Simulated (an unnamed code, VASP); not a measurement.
## In3PdC in VASP and in the unnamed code

```
CELL_PARAMETERS angstrom
5.09690 0.00000 0.00000
0.00000 5.09690 0.00000
0.00000 0.00000 5.09690
ATOMIC_POSITIONS crystal
In 0.50000 0.00000 0.00000
In 0.00000 0.50000 0.00000
In 0.00000 0.00000 0.50000
Pd 0.00000 0.00000 0.00000
C 0.50000 0.50000 0.50000
```

Change from the starting cell: species swapped into the BaTiO3 type (Pm-3m, No. 221).

Alike in both runs: functional PBE; k mesh 8 × 8 × 8; occupations gaussian, width 0.1 eV; no spin polarisation.

The unnamed code relaxed the structure, and its values are those at the end. VASP's run is a single point on that final structure, the one shown.

|  | VASP | unnamed code |
| --- | --- | --- |
| version | VASP 6.6.1 | unnamed code |
| potentials or method | VASP PAW PBE potentials, release 64 (In_d, Pd, C) | scalar-relativistic, plane waves, PAW |
| plane-wave cutoff (eV) | 520 | 420 |
| valence electrons in the cell | 53 | 61 |

```csv
,VASP,unnamed code,unnamed code less VASP
gap on the k mesh at the Fermi level (eV),none,none,-
pressure (GPa),0.0,0.0,+0.03
```

A gap of «none» marks a metal or a gap that the smearing closes. VASP's potentials hold 53 valence electrons a cell and the unnamed code's 61, so a difference there can come from the potentials and not from the codes.

How long it took:

|  | VASP | unnamed code |
| --- | --- | --- |
| wall time | not given | 68 s |
| run on | 1 core | 1 thread |
| processor | Intel Xeon 6975P-C (Granite Rapids) | Arm Neoverse N1 |
| launch command | `mpirun -np 1 vasp_std > vasp.out` | `dft run input.yaml --threads 1 --pin off --max-ram 2048MiB --backend cpu --events-out ev --progress --plain --runs-dir out` |

Each time is that of a single run on a host shared with other jobs, which can slow it. The unnamed code's time covers its whole relaxation, of 4 steps. The unnamed code was a development build.
